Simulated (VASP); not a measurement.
# LaPdSeO (P4/nmm) in VASP: further runs

Aim: see how the results for LaPdSeO move with the level of theory and the settings. Levels: PBE, PBE+D3(BJ). Tasks: single point.

Everything below comes from runs of VASP 6.6.1. Logs are shortened: lines on timing, memory, paths and dates and some standing lists are left out, and cuts for length are marked.

### 1 The cell of the first run

Symmetry: P4/nmm, No. 129, tetragonal system. Conventional cell: a = 4.082 Å, b = 4.082 Å, c = 8.830 Å, α = 90.00°, β = 90.00°, γ = 90.00°. Pd (site symmetry -4m2) has 4 Se at 2.53 Å and 4 Pd at 2.89 Å within 3.3 Å. Within 3.2 Å of La (site symmetry 4mm) lie 4 O at 2.39 Å. Within 3.4 Å of Se (site symmetry 4mm) lie 4 Pd at 2.53 Å and 4 La at 3.34 Å. Within 3.2 Å of O (site symmetry -4m2) lie 4 La at 2.39 Å and 4 O at 2.89 Å.

### 2 Single point, PBE

File INCAR:

```
SYSTEM = LaPdSeO
ALGO = Normal
EDIFF = 1E-6
ENCUT = 600
GGA = PE
GGA_COMPAT = .FALSE.
ISIF = 2
ISMEAR = -1
LASPH = .TRUE.
LCHARG = .FALSE.
LMAXMIX = 6
LREAL = .FALSE.
LWAVE = .FALSE.
NBANDS = 43
NELM = 200
PREC = Accurate
SIGMA = 0.0895
```

File KPOINTS:

```
k-points
0
G
  5 5 2
  0 0 0
```

File POSCAR:

```
LaPdSeO
1.0
    4.0820660000      0.0000000000      0.0000000000
    0.0000000000      4.0820660000      0.0000000000
    0.0000000000      0.0000000000      8.8298290000
Pd La Se O
2 2 2 2
Direct
    0.2500000000      0.7500000000      0.5000000000
    0.7500000000      0.2500000000      0.5000000000
    0.2500000000      0.2500000000      0.1398000000
    0.7500000000      0.7500000000      0.8602000000
    0.2500000000      0.2500000000      0.6698000000
    0.7500000000      0.7500000000      0.3302000000
    0.2500000000      0.7500000000      0.0000000000
    0.7500000000      0.2500000000      0.0000000000
```

Potentials or basis: VASP PAW PBE potentials, release 64 (Pd, La, Se, O).

On the command line:

```
$ cat potpaw_PBE.64/Pd/POTCAR potpaw_PBE.64/La/POTCAR potpaw_PBE.64/Se/POTCAR potpaw_PBE.64/O/POTCAR > POTCAR
$ mpirun -np 1 vasp_std > vasp.out
```

OUTCAR:

```text
SYSTEM = LaPdSeO
   EDIFF = 1E-6
   ENCUT = 600
   GGA = PE
   ISIF = 2
   ISMEAR = -1
   LASPH = .TRUE.
   LREAL = .FALSE.
   NELM = 200
   PREC = Accurate

 ion  position               nearest neighbor table
   1  0.250  0.750  0.500-   5 2.53   6 2.53   5 2.53   6 2.53   2 2.89   2 2.89   2 2.89   2 2.89

   2  0.750  0.250  0.500-   5 2.53   6 2.53   6 2.53   5 2.53   1 2.89   1 2.89   1 2.89   1 2.89

   3  0.250  0.250  0.140-   7 2.39   8 2.39   7 2.39   8 2.39
   4  0.750  0.750  0.860-   7 2.39   8 2.39   8 2.39   7 2.39
   5  0.250  0.250  0.670-   1 2.53   2 2.53   1 2.53   2 2.53
   6  0.750  0.750  0.330-   1 2.53   2 2.53   2 2.53   1 2.53
   7  0.250  0.750  0.000-   3 2.39   4 2.39   3 2.39   4 2.39
   8  0.750  0.250  0.000-   3 2.39   4 2.39   4 2.39   3 2.39

  LATTYP: Found a simple tetragonal cell.
 ALAT       =     4.0820660000
 C/A-ratio  =     2.1630784510

  Lattice vectors:

 A1 = (   4.0820660000,   0.0000000000,   0.0000000000)
 A2 = (   0.0000000000,   4.0820660000,   0.0000000000)
 A3 = (   0.0000000000,   0.0000000000,   8.8298290000)

Analysis of symmetry for initial positions (statically):
=====================================================================
 Subroutine PRICEL returns:
 Original cell was already a primitive cell.

 Routine SETGRP: Setting up the symmetry group for a
 simple tetragonal supercell.

 Subroutine GETGRP returns: Found 16 space group operations
 (whereof  4 operations were pure point group operations)
 out of a pool of 16 trial point group operations.

The static configuration has the point symmetry C_2h.
 The point group associated with its full space group is D_4h.

Analysis of symmetry for dynamics (positions and initial velocities):
=====================================================================
 Subroutine PRICEL returns:
 Original cell was already a primitive cell.

 Routine SETGRP: Setting up the symmetry group for a
 simple tetragonal supercell.

 Subroutine GETGRP returns: Found 16 space group operations
 (whereof  4 operations were pure point group operations)
 out of a pool of 16 trial point group operations.

The dynamic configuration has the point symmetry C_2h.
 The point group associated with its full space group is D_4h.

 Subroutine INISYM returns: Found 16 space group operations
 (whereof  4 operations are pure point group operations),
 and found     1 'primitive' translations

----------------------------------------------------------------------------------------

                                     Primitive cell

  volume of cell :     147.1338

  direct lattice vectors                    reciprocal lattice vectors
     4.082066000  0.000000000  0.000000000     0.244973991  0.000000000  0.000000000
     0.000000000  4.082066000  0.000000000     0.000000000  0.244973991  0.000000000
     0.000000000  0.000000000  8.829829000     0.000000000  0.000000000  0.113252476

  length of vectors
     4.082066000  4.082066000  8.829829000     0.244973991  0.244973991  0.113252476

  position of ions in fractional coordinates (direct lattice)
     0.250000000  0.750000000  0.500000000
     0.750000000  0.250000000  0.500000000
     0.250000000  0.250000000  0.139800000
     0.750000000  0.750000000  0.860200000
     0.250000000  0.250000000  0.669800000
     0.750000000  0.750000000  0.330200000
     0.250000000  0.750000000  0.000000000
     0.750000000  0.250000000  0.000000000

  ion indices of the primitive-cell ions
   primitive index   ion index
                 1           1
                 2           2
                 3           3
                 4           4
                 5           5
                 6           6
                 7           7
                 8           8

----------------------------------------------------------------------------------------

 KPOINTS: k-points

Automatic generation of k-mesh.
 Grid dimensions read from file:
 generate k-points for:    5    5    2

 Generating k-lattice:

  Cartesian coordinates                     Fractional coordinates (reciprocal lattice)
     0.048994798  0.000000000  0.000000000     0.200000000  0.000000000  0.000000000
     0.000000000  0.048994798  0.000000000     0.000000000  0.200000000  0.000000000
     0.000000000  0.000000000  0.056626238     0.000000000  0.000000000  0.500000000

  Length of vectors
     0.048994798  0.048994798  0.056626238

  Shift w.r.t. Gamma in fractional coordinates (k-lattice)
     0.000000000  0.000000000  0.000000000

 Subroutine IBZKPT returns following result:
 ===========================================

 Found     12 irreducible k-points:

 Following reciprocal coordinates:
            Coordinates               Weight
  0.000000  0.000000  0.000000      1.000000
  0.200000  0.000000  0.000000      4.000000
  0.400000  0.000000  0.000000      4.000000
  0.200000  0.200000  0.000000      4.000000
  0.400000  0.200000  0.000000      8.000000
  0.400000  0.400000  0.000000      4.000000
  0.000000  0.000000  0.500000      1.000000
  0.200000  0.000000  0.500000      4.000000
  0.400000  0.000000  0.500000      4.000000
  0.200000  0.200000  0.500000      4.000000
  0.400000  0.200000  0.500000      8.000000
  0.400000  0.400000  0.500000      4.000000
   k-points           NKPTS =     12   k-points in BZ     NKDIM =     12   number of bands    NBANDS=     43
   number of dos      NEDOS =    301   number of ions     NIONS =      8
   total plane-waves  NPLWV =  93312
   dimension x,y,z NGX =    36 NGY =   36 NGZ =   72
   dimension x,y,z NGXF=    72 NGYF=   72 NGZF=  144
   ions per type =               2   2   2   2
   NGX,Y,Z   is equivalent  to a cutoff of  14.66, 14.66, 13.56 a.u.
   NGXF,Y,Z  is equivalent  to a cutoff of  29.32, 29.32, 27.11 a.u.
 SYSTEM =  LaPdSeO
   PREC   = accura    normal or accurate (medium, high low for compatibility)
   ISTART =      0    job   : 0-new  1-cont  2-samecut
   ICHARG =      2    charge: 1-file 2-atom 10-const
   ISPIN  =      1    spin polarized calculation?
   LNONCOLLINEAR =      F non collinear calculations
   LSORBIT =      F    spin-orbit coupling
   LASPH  =      T    aspherical Exc in radial PAW
   ENCUT  =  600.0 eV  44.10 Ry    6.64 a.u.   8.15  8.15 17.64*2*pi/ulx,y,z
   NELM   =    200;   NELMIN=  2; NELMDL= -5     # of ELM steps
   EDIFF  = 0.1E-05   stopping-criterion for ELM
   LREAL  =      F    real-space projection
   EDIFFG = 0.1E-04   stopping-criterion for IOM
   NSW    =      0    number of steps for IOM
   IBRION =     -1    ionic relax: 0-MD 1-quasi-New 2-CG
   NFREE  =      0    steps in history (QN), initial steepest desc. (CG)
   ISIF   =      2    stress and relaxation
   ISYM   =      2    0-nonsym 1-usesym 2-fastsym
   POTIM  = 0.5000    time-step for ionic-motion
   TEBEG  =    0.0;   TEEND  =   0.0 temperature during run
   PSTRESS=    0.0 pullay stress
   NELECT =      66.0000    total number of electrons
   NUPDOWN=      -1.0000    fix difference up-down
   EMIN   =  10.00;   EMAX   =-10.00  energy-range for DOS
   EFERMI =   0.00;   METHOD = LEGACY
   ISMEAR =    -1;   SIGMA  =   0.09  broadening in eV -4-tet -1-fermi 0-gaus
   EFERMI_NEDOS =   21; number of points for ismear=-14 and -15
   IALGO  =     38    algorithm
   IMIX   =      4    mixing-type and parameters
     AMIX     =   0.40;   BMIX     =  1.00
     AMIX_MAG =   1.60;   BMIX_MAG =  1.00
  volume/ion in A,a.u.               =      18.39       124.11
  Fermi-wavevector in a.u.,A,eV,Ry     =   1.253195  2.368195 21.367923  1.570498
  Thomas-Fermi vector in A             =   2.387059
   LORBIT       =      0    0 simple, 1 ext, 2 COOP (PROOUT), +10 PAW based schemes
   GGA     = PE    functional components
   LHFCALC =     F    Hartree Fock is set to
   AEXX    =    0.0000 exact exchange contribution
   IVDW    =     0    specifies the selected vdW correction
   LEPSILON=     F    determine dielectric tensor
   LRPA    =     F    only Hartree local field effects (RPA)
 non-spin polarized calculation
  energy-cutoff  :      600.00
  volume of cell :      147.13
 maximum number of plane-waves:      4940
 NGX is ok and might be reduce to    36

 number of electron      65.9999987 magnetization

 Free energy of the ion-electron system (eV)
  ---------------------------------------------------
  ext. energy  EPLUGINS =         0.00000000
  ---------------------------------------------------
  free energy    TOTEN  =       -52.66787175 eV

  energy without entropy =      -52.46426928  energy(sigma->0) =      -52.56607051

 E-fermi :   7.9234     XC(G=0): -10.8797

 val. band max:        7.9010169421   @ k =   0.4000   0.2000   0.0000
 cond. band min:       7.9250994118   @ k =   0.2000   0.0000   0.0000
 fundamental gap:      0.0240824696
 Fermi energy:         7.9233935515

 k-point     1 :       0.0000    0.0000    0.0000
  band No.  band energies     occupation
      1     -24.0760      2.00000
      2     -23.8776      2.00000
      3     -11.1301      2.00000
      4      -9.8205      2.00000
      5      -7.9450      2.00000
      6      -7.9450      2.00000
[... 35 lines left out ...]
     42      11.0024      0.00000
     43      11.0178      0.00000

 k-point     2 :       0.2000    0.0000    0.0000
  band No.  band energies     occupation
      1     -24.0421      2.00000
      2     -23.8808      2.00000
      3     -11.1804      2.00000
      4     -10.3256      2.00000
      5      -7.8863      2.00000
      6      -7.7810      2.00000
[... 35 lines left out ...]
     42      10.9601      0.00000
     43      11.0336      0.00000

 k-point     3 :       0.4000    0.0000    0.0000
  band No.  band energies     occupation
      1     -23.9675      2.00000
      2     -23.9053      2.00000
      3     -11.2209      2.00000
      4     -10.9703      2.00000
      5      -7.8123      2.00000
      6      -7.7468      2.00000
[... 35 lines left out ...]
     42      11.0322      0.00000
     43      11.0655      0.00000

 k-point     4 :       0.2000    0.2000    0.0000
  band No.  band energies     occupation
      1     -24.0117      2.00000
      2     -23.8805      2.00000
      3     -11.2427      2.00000
      4     -10.6294      2.00000
      5      -8.1721      2.00000
      6      -7.8469      2.00000
[... 35 lines left out ...]
     42      10.9749      0.00000
     43      11.0025      0.00000

 k-point     5 :       0.4000    0.2000    0.0000
  band No.  band energies     occupation
      1     -23.9462      2.00000
      2     -23.8957      2.00000
      3     -11.3105      2.00000
      4     -11.1174      2.00000
      5      -8.0321      2.00000
      6      -7.8461      2.00000
[... 35 lines left out ...]
     42      10.9924      0.00000
     43      11.0610      0.00000

 k-point     6 :       0.4000    0.4000    0.0000
  band No.  band energies     occupation
      1     -23.9054      2.00000
      2     -23.8860      2.00000
      3     -11.4489      2.00000
      4     -11.3823      2.00000
      5      -8.0454      2.00000
      6      -7.8832      2.00000
[... 35 lines left out ...]
     42      11.0195      0.00000
     43      11.0953      0.00000

 k-point     7 :       0.0000    0.0000    0.5000
  band No.  band energies     occupation
      1     -24.0759      2.00000
      2     -23.8777      2.00000
      3     -11.1285      2.00000
      4      -9.8205      2.00000
      5      -7.9454      2.00000
      6      -7.9454      2.00000
[... 35 lines left out ...]
     42      11.0395      0.00000
     43      11.0492      0.00000

 k-point     8 :       0.2000    0.0000    0.5000
  band No.  band energies     occupation
      1     -24.0421      2.00000
      2     -23.8808      2.00000
      3     -11.1798      2.00000
      4     -10.3261      2.00000
      5      -7.8867      2.00000
      6      -7.7955      2.00000
[... 35 lines left out ...]
     42      10.9687      0.00000
     43      11.0217      0.00000

 k-point     9 :       0.4000    0.0000    0.5000
  band No.  band energies     occupation
      1     -23.9674      2.00000
      2     -23.9053      2.00000
      3     -11.2212      2.00000
      4     -10.9709      2.00000
      5      -7.7918      2.00000
      6      -7.7469      2.00000
[... 35 lines left out ...]
     42      10.9926      0.00000
     43      11.0143      0.00000

 k-point    10 :       0.2000    0.2000    0.5000
  band No.  band energies     occupation
      1     -24.0116      2.00000
      2     -23.8805      2.00000
      3     -11.2425      2.00000
      4     -10.6293      2.00000
      5      -8.1938      2.00000
      6      -7.8165      2.00000
[... 35 lines left out ...]
     42      11.0181      0.00000
     43      11.0347      0.00000

 k-point    11 :       0.4000    0.2000    0.5000
  band No.  band energies     occupation
      1     -23.9462      2.00000
      2     -23.8957      2.00000
      3     -11.3106      2.00000
      4     -11.1175      2.00000
      5      -8.0415      2.00000
      6      -7.8364      2.00000
[... 35 lines left out ...]
     42      11.0334      0.00000
     43      11.0922      0.00000

 k-point    12 :       0.4000    0.4000    0.5000
  band No.  band energies     occupation
      1     -23.9054      2.00000
      2     -23.8860      2.00000
      3     -11.4487      2.00000
      4     -11.3821      2.00000
      5      -8.0502      2.00000
      6      -7.8811      2.00000
[... 35 lines left out ...]
     42      11.0862      0.00000
     43      11.1295      0.00000

------------------------ aborting loop because EDIFF is reached ----------------------------------------

  FORCE on cell =-STRESS in cart. coord.  units (eV):
  Direction    XX          YY          ZZ          XY          YZ          ZX
  --------------------------------------------------------------------------------------
  -------------------------------------------------------------------------------------
  Total        5.2997618      5.2997618      2.5680511     -0.0000000      0.0000000      0.0000000
  in kB       57.7104681     57.7104681     27.9641681     -0.0000000      0.0000000      0.0000000
  external PRESSURE =      47.7950348 kB  Pullay stress =       0.0000000 kB

 VOLUME and BASIS-vectors are now :
 -----------------------------------------------------------------------------
  energy-cutoff  :      600.00
  volume of cell :      147.13
      direct lattice vectors                 reciprocal lattice vectors
     4.082066000  0.000000000  0.000000000     0.244973991  0.000000000  0.000000000
     0.000000000  4.082066000  0.000000000     0.000000000  0.244973991  0.000000000
     0.000000000  0.000000000  8.829829000     0.000000000  0.000000000  0.113252476

 POSITION                                       TOTAL-FORCE (eV/Angst)
 -----------------------------------------------------------------------------------
      1.02052      3.06155      4.41491         0.000000      0.000000      0.000000
      3.06155      1.02052      4.41491        -0.000000     -0.000000      0.000000
      1.02052      1.02052      1.23441         0.000000      0.000000     -0.047362
      3.06155      3.06155      7.59542         0.000000     -0.000000      0.047362
      1.02052      1.02052      5.91422        -0.000000      0.000000      0.846141
      3.06155      3.06155      2.91561        -0.000000     -0.000000     -0.846141
      1.02052      3.06155      0.00000        -0.000000      0.000000      0.000000
      3.06155      1.02052      0.00000        -0.000000     -0.000000      0.000000
 -----------------------------------------------------------------------------------
    total drift:                               -0.000000      0.000000      0.000000

  FREE ENERGIE OF THE ION-ELECTRON SYSTEM (eV)
  ---------------------------------------------------
  free  energy   TOTEN  =       -52.6678717507 eV

  energy  without entropy=      -52.4642692756  energy(sigma->0) =      -52.56607051
```

Wall time 2.2 min (1 thread of Intel Xeon (Emerald Rapids), shared host); peak memory 0.36 GiB.

Results:

```
Free energy            : -52.6679 eV
Pressure               : 4.8 GPa
Largest force          : 0.846 eV/Å
Band gap on the k mesh : zero (bands 33 and 34 overlap by 1.02 eV)
```

Forces in eV/Å, atoms in the order of the input:
```
Pd   0.000  0.000  0.000
Pd   0.000  0.000  0.000
La   0.000  0.000 -0.047
La   0.000  0.000  0.047
Se   0.000  0.000  0.846
Se   0.000  0.000 -0.846
O    0.000  0.000  0.000
O    0.000  0.000  0.000
```

Stress tensor (GPa, compression positive):
```
5.77 0.00 0.00
0.00 5.77 0.00
0.00 0.00 2.80
```

Caveat: the cell stands under pressure; spin-orbit coupling is left out, which moves the levels of the heavy elements.

### 3 Single point, PBE+D3(BJ)

File INCAR:

```
SYSTEM = LaPdSeO
PREC     = Accurate       ! precision mode
ENCUT    = 600            ! plane-wave cutoff, eV
EDIFF    = 1E-6           ! SCF threshold, eV
ISMEAR   = 0              ! smearing method
SIGMA    = 0.001          ! smearing width, eV
LREAL    = .False.        ! projectors in reciprocal space
LASPH    = .True.         ! aspherical terms in the spheres
NELM     = 200            ! most SCF steps
ALGO     = Normal         ! electronic algorithm
ISIF     = 2              ! what is computed and relaxed
LWAVE    = .False.        ! write WAVECAR
LCHARG   = .False.        ! write CHGCAR
GGA      = PE             ! functional
IVDW     = 12             ! dispersion correction
NBANDS   = 43             ! bands
GGA_COMPAT= .False.      
LMAXMIX  = 6              ! l up to which the mixer works
```

File KPOINTS:

```
Automatic mesh
0
Gamma
  5 5 2
  0 0 0
```

POSCAR is that of step 2.

Potentials or basis: VASP PAW PBE potentials, release 64 (Pd, La, Se, O).

On the command line:

```
$ cat potpaw_PBE.64/Pd/POTCAR potpaw_PBE.64/La/POTCAR potpaw_PBE.64/Se/POTCAR potpaw_PBE.64/O/POTCAR > POTCAR
$ mpirun -np 1 vasp_std > vasp.out
```

It took 2.2 min on 1 thread of Intel Xeon (Emerald Rapids), shared host; peak memory 0.37 GiB.

Results (log left out):

* Free energy: -55.7573 eV
* Pressure: 1.0 GPa
* Largest force: 0.631 eV/Å
* Band gap on the k mesh: zero (bands 33 and 34 overlap by 0.99 eV)
* Dispersion energy per atom: -0.403 eV

Forces on the atoms (eV/Å):
```
Pd   0.000  0.000  0.000
Pd   0.000  0.000  0.000
La   0.000  0.000 -0.129
La   0.000  0.000  0.129
Se   0.000  0.000  0.631
Se   0.000  0.000 -0.631
O    0.000  0.000  0.000
O    0.000  0.000  0.000
```

Stress tensor (GPa, compression positive):
```
 2.04  0.00  0.00
 0.00  2.04  0.00
 0.00  0.00 -1.03
```

Levels at points of the mesh, in eV from the Fermi level:
```csv
k point,band 29,band 30,band 31,band 32,band 33,band 34,band 35,band 36,band 37,band 38
"(0.00, 0.00, 0.00)",-1.18,-1.18,-0.36,-0.32,0.74,0.74,1.46,2.06,2.22,2.81
"(0.00, 0.00, 0.50)",-1.11,-1.11,-0.79,-0.36,0.61,0.61,1.65,1.98,2.50,2.81
```

Caveat: spin-orbit coupling is left out, which moves the levels of the heavy elements.

The gap in the log of VASP goes by the Fermi energy; the results here count the filled bands.